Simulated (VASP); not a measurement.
Input of a VASP 6.6.1 run:

File INCAR:

```
  ALGO = Normal
  EDIFF = 1E-8
  ENCUT = 520
  GGA = PE
  ISIF = 2
  ISMEAR = -1
  LASPH = True
  LCHARG = False
  LEFG = True
  LREAL = False
  LWAVE = False
  NBANDS = 8
  NELM = 60
  PREC = Accurate
  SIGMA = 0.05
```

Contents of KPOINTS:

```
k-points
0
Gamma
  16 16 16
```

File POSCAR:

```
As
1.0
   -1.6714935086      1.6714935086      1.7092427942
    1.6714935086     -1.6714935086      1.7092427942
    1.6714935086      1.6714935086     -1.7092427942
As
1
Direct
    0.0000000000      0.0000000000      0.0000000000
```

Potentials or basis: VASP PAW PBE potentials, release 64 (As).

Launch:

```bash
$ cat potpaw_PBE.64/As/POTCAR > POTCAR
$ mpirun -np 1 vasp_std > vasp.out
```

Q: Predict the pressure.

A: 0.0 GPa.

Electric field gradients, principal values (V/Å²):
| atom | least | middle | greatest (by size) |
| --- | --- | --- | --- |
| 1 As | 0.476 | 0.476 | -0.952 |

Caveat: without QUAD_EFG the Cq values of the log hold for a quadrupole moment of 1 mb, not for the nuclei.

The VASP run behind this took 26 s of wall time on one MPI rank of Intel Xeon Platinum 8259CL (Skylake/Cascade Lake). The host was shared with other jobs, which can slow a run.
